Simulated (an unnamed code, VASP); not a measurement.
## Two plane-wave programs on K2BePd2

```xyz
5
Lattice="-2.1694 2.1694 5.6921 2.1694 -2.1694 5.6921 2.1694 2.1694 -5.6921" Properties=species:S:1:pos:R:3 pbc="T T T"
K     0.0000    0.0000    7.1265
K     0.0000    0.0000    4.2577
Be    0.0000    0.0000    0.0000
Pd    2.1694    0.0000    2.8461
Pd    0.0000    2.1694    2.8461
```

Alike in both runs: task single point; functional PBE; k mesh 6 × 6 × 6; occupations gaussian, width 0.1 eV; no spin polarisation.

|  | VASP | unnamed code |
| --- | --- | --- |
| version | VASP 6.6.1 | unnamed code |
| potentials or method | VASP PAW PBE potentials, release 64 (K_sv, Be, Pd) | scalar-relativistic, plane waves, PAW |
| plane-wave cutoff (eV) | 520 | 420 |
| valence electrons in the cell | 40 | 56 |

```csv
,VASP,unnamed code,unnamed code less VASP
gap on the k mesh at the Fermi level (eV),none,none,-
pressure (GPa),11.7,11.3,-0.46
"traceless stress, the component that is largest in VASP (GPa)",-0.76,-0.73,+0.037
rms of the force components (eV/Å),0.835,0.803,-0.0323
```

Atom by atom the forces differ by 0.032 eV/Å (rms over components). A gap of «none» marks a metal or a gap that the smearing closes. With one functional, cell and mesh, what is left measures potentials, basis and numerics. VASP's potentials hold 40 valence electrons a cell and the unnamed code's 56, so a difference there can come from the potentials and not from the codes.

Cost of the runs:

- unnamed code: 1.8 s of wall time on 1 thread of an AMD EPYC 9R45 (Zen 5), started by `dft run input.yaml --threads 1 --pin off --max-ram 2560MiB --backend cpu --events-out ev --progress --plain --runs-dir out`.

Each run was timed once on a host shared with other jobs, which can slow it. A run may also have computed things that aren't shown. The unnamed code was a development build. These times show the scale of the cost.
